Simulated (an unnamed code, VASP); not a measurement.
**One calculation of Ta, two programs**

INCAR

```
SYSTEM = Ta
  PREC = Accurate
  ENCUT = 520
  EDIFF = 1E-7
  ISMEAR = -1
  SIGMA = 0.1
  LREAL = .FALSE.
  LASPH = .TRUE.
  NELM = 80
  ALGO = Normal
  ISIF = 2
  LWAVE = .FALSE.
  LCHARG = .FALSE.
  GGA = PE
  NBANDS = 30
```

Contents of KPOINTS:

```
Automatic mesh
0
G
  14 14 4
  0 0 0
```

The input POSCAR:

```
Ta
1.0
    2.9768929567      0.0000000000      0.0000000000
   -1.4884464784      2.5780649248      0.0000000000
    0.0000000000      0.0000000000     10.1891415483
Ta
4
Direct
    0.0000000000      1.0000000000      1.0000000000
    0.0000000000      1.0000000000      0.5000000000
    0.3333333333      0.6666666667      0.2500000000
    0.6666666667      0.3333333333      0.7500000000
```

Input for the unnamed code:

```yaml
crystal:
  lattice:
    - [2.9768929567, 0.0, 0.0]
    - [-1.4884464784, 2.5780649248, 0.0]
    - [0.0, 0.0, 10.1891415483]
  atoms:
    - { symbol: Ta, position: [0.0, 1.0, 1.0] }
    - { symbol: Ta, position: [0.0, 1.0, 0.5] }
    - { symbol: Ta, position: [0.3333333333, 0.6666666667, 0.25] }
    - { symbol: Ta, position: [0.6666666667, 0.3333333333, 0.75] }
hamiltonian:
  xc: pbe
  pseudopotentials:
    kind: paw
    paw:
      Ta: "pseudopotentials/Ta.paw"
basis:
  ecutwfc: 420
  fft_grid_basis: typed
kpoints:
  mp_grid: { grid: [14, 14, 4], shift: [0, 0, 0] }
magnetization:
  spin_polarized: false
scf:
  occupations: { method: fermi_dirac, width: 0.1 }
  lower_state_search: "off"
output:
  stress: true
```

Alike in both runs: task single point; functional PBE; k mesh 14 × 14 × 4; occupations fermi-dirac, width 0.1 eV; no spin polarisation.

|  | VASP | unnamed code |
| --- | --- | --- |
| version | VASP 6.6.1 | unnamed code |
| potentials or method | VASP PAW PBE potentials, release 64 (Ta_pv) | plane waves (420 eV) with PAW, scalar-relativistic |
| plane-wave cutoff (eV) | 520 | 420 |
| valence electrons in the cell | 44 | 52 |

The unnamed code gave:

```
pressure (GPa)                                                : -6.9
traceless stress, the component that is largest in VASP (GPa) : -0.11
```

Problem. What did VASP give for the same quantities?

Solution. Pressure (GPa): -6.9; traceless stress, the component that is largest in VASP (GPa): -0.09.

With one functional, cell and mesh, what is left measures potentials, basis and numerics. VASP's potentials hold 44 valence electrons a cell and the unnamed code's 52, so a difference there can come from the potentials and not from the codes.

Neither program's run includes spin-orbit coupling.

Run times:

- unnamed code: 6.9 s of wall time on 1 thread of an Intel Xeon Platinum 8259CL (Skylake/Cascade Lake), started by `dft run input.yaml --threads 1 --pin off --max-ram 3584MiB --backend cpu --events-out ev --progress --plain --runs-dir out`.

Each run was timed once on a shared host, so it is rough. A run may also have computed things that aren't shown. The unnamed code was a development build.
